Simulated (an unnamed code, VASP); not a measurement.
**Fe: VASP beside the unnamed code**

File INCAR:

```
  PREC = Accurate
  ENCUT = 690
  EDIFF = 1E-6
  ISMEAR = 0
  SIGMA = 0.05
  LREAL = F
  LASPH = T
  NELM = 200
  ALGO = Normal
  ISIF = 2
  LWAVE = F
  LCHARG = F
  ISPIN = 2
  MAGMOM = 2.33
  LORBIT = 11
  LMAXMIX = 4
  NBANDS = 18
  GGA_COMPAT = F
```

The input KPOINTS:

```
Automatic mesh
0
Gamma
  22 22 22
```

The input POSCAR:

```
Fe
1.0
   -1.3771794635      1.3771794635      1.3771794635
    1.3771794635     -1.3771794635      1.3771794635
    1.3771794635      1.3771794635     -1.3771794635
Fe
1
Direct
    0.0000000000      0.0000000000      0.0000000000
```

Input for the unnamed code:

```yaml
crystal:
  lattice:
    - [-1.3771794635, 1.3771794635, 1.3771794635]
    - [1.3771794635, -1.3771794635, 1.3771794635]
    - [1.3771794635, 1.3771794635, -1.3771794635]
  atoms:
    - { symbol: Fe, position: [0.0, 0.0, 0.0], spin: 2.33 }
basis:
  ecutwfc: 420
  ecutrho_ratio: 4
kpoints:
  mp_grid: { grid: [22, 22, 22] }
hamiltonian:
  xc: lda
scf:
  occupations: { method: gaussian, width: 0.05 }
output:
  forces: true
  stress: true
  eigenvalues: true
  populations: true
magnetization:
  spin_polarized: true
```

Alike in both runs: task single point; functional LDA; k mesh 22 × 22 × 22; occupations gaussian, width 0.05 eV; collinear spin.

|  | VASP | unnamed code |
| --- | --- | --- |
| version | VASP 6.6.1 | unnamed code |
| potentials or method | VASP PAW LDA potentials, release 64 (Fe_sv) | scalar-relativistic, plane waves, PAW |
| plane-wave cutoff (eV) | 690 | 420 |
| valence electrons in the cell | 16 | 16 |

|  | VASP | unnamed code | unnamed code less VASP |
| --- | --- | --- | --- |
| gap on the k mesh at the Fermi level (eV) | none | none | - |
| pressure (GPa) | -3.5 | -1.1 | +2.43 |
| net moment per atom (μB) | 1.94 | 2.00 | +0.057 |
| size of the moment on the site where the two differ most (μB) | 1.91 | 2.00 | +0.091 |

LDA's correlation is that of Perdew and Zunger in VASP and of Perdew and Wang (1992) in the unnamed code. Site moments also hang on the region over which each program counts them. A gap of «none» marks a metal or a gap that the smearing closes.

Cost of the runs:

|  | VASP | unnamed code |
| --- | --- | --- |
| wall time | not given | 11 s |
| run on | 1 core | 1 thread |
| processor | AMD EPYC 7R13 (Zen 3) | Intel Xeon Platinum 8259CL (Skylake/Cascade Lake) |
| launch command | `mpirun -np 1 vasp_std > vasp.out` | `dft run input.yaml --threads 1 --pin off --max-ram 2560MiB --backend cpu --events-out ev --progress --plain --runs-dir out` |

Each run was timed once on a host shared with other jobs, which can slow it. A time includes anything else that the run computed. The unnamed code was a development build.
